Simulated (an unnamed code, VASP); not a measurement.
# Al3Cu in VASP and in the unnamed code

The input POSCAR:

```
Al3Cu
1.0
    3.9380389284     -0.4214137599     -0.4214137599
   -0.4214137599      3.9380389284     -0.4214137599
   -0.4214137599     -0.4214137599      3.9380389284
Al Cu
3 1
Direct
    0.0000000000      0.5000000000      0.5000000000
    0.5000000000      0.0000000000      0.5000000000
    0.5000000000      0.5000000000      0.0000000000
    0.0000000000      0.0000000000      0.0000000000
```

INCAR.step1

```
SYSTEM = Al3Cu
ALGO = Normal
EDIFF = 1E-4
ENCUT = 520
GGA = PE
ISMEAR = 0
LASPH = .TRUE.
LCHARG = .FALSE.
LREAL = .FALSE.
LWAVE = .TRUE.
NBANDS = 18
NELM = 100
PREC = Accurate
SIGMA = 0.15
```

Contents of INCAR.step2:

```
SYSTEM = Al3Cu
ALGO = Normal
EDIFF = 1E-7
ENCUT = 520
ISIF = 2
ISMEAR = 0
ISTART = 1
LASPH = .TRUE.
LCHARG = .FALSE.
LMIXTAU = .TRUE.
LREAL = .FALSE.
LWAVE = .FALSE.
METAGGA = R2SCAN
NBANDS = 18
NELM = 100
PREC = Accurate
SIGMA = 0.15
```

The input KPOINTS:

```
k-points
0
G
  14 14 14
  0 0 0
```

Input for the unnamed code:

```yaml
crystal:
  lattice:
    - [3.9380389284, -0.4214137599, -0.4214137599]
    - [-0.4214137599, 3.9380389284, -0.4214137599]
    - [-0.4214137599, -0.4214137599, 3.9380389284]
  atoms:
    - { symbol: Al, position: [0.0, 0.5, 0.5] }
    - { symbol: Al, position: [0.5, 0.0, 0.5] }
    - { symbol: Al, position: [0.5, 0.5, 0.0] }
    - { symbol: Cu, position: [0.0, 0.0, 0.0] }
basis:
  ecutwfc: 500
kpoints:
  mp_grid: { grid: [14, 14, 14] }
hamiltonian:
  xc: r2scan
scf:
  occupations: { method: gaussian, width: 0.15 }
output:
  forces: true
  stress: true
  eigenvalues: true
  write_density: true
  write_potential: true
  elf: true
  volumetric_format: npy
```

Alike in both runs: task single point; functional r2SCAN; k mesh 14 × 14 × 14; occupations gaussian, width 0.15 eV; no spin polarisation.

```csv
,VASP,unnamed code
version,VASP 6.6.1,unnamed code
potentials or method,"VASP PAW PBE potentials, release 64 (Al, Cu)","scalar-relativistic, plane waves, PAW"
plane-wave cutoff (eV),520,500
valence electrons in the cell,20,28
```

```csv
,VASP,unnamed code,unnamed code less VASP
gap on the k mesh at the Fermi level (eV),none,none,-
pressure (GPa),10.6,10.7,+0.19
"traceless stress, the component that is largest in VASP (GPa)",9.57,9.63,+0.052
```

VASP's potentials were made for PBE, not for r2SCAN. A gap of «none» marks a metal or a gap that the smearing closes. VASP's potentials hold 20 valence electrons a cell and the unnamed code's 28, so a difference there can come from the potentials and not from the codes.

How long it took:

|  | VASP | unnamed code |
| --- | --- | --- |
| wall time | not given | 86 s |
| run on | 1 core | 1 thread |
| processor | Intel Xeon 8259CL | Intel Xeon at 2.5 GHz (Skylake/Cascade Lake) |
| launch command | `mpirun -np 1 vasp_std > vasp.out` | `dft run input.yaml --threads 1 --pin off --max-ram 2560MiB --backend cpu --events-out ev --progress --plain --runs-dir out` |

Each run was timed once on a host shared with other jobs, which can slow it. A run may also have computed things that aren't shown. The unnamed code was a development build. These times show the scale of the cost.
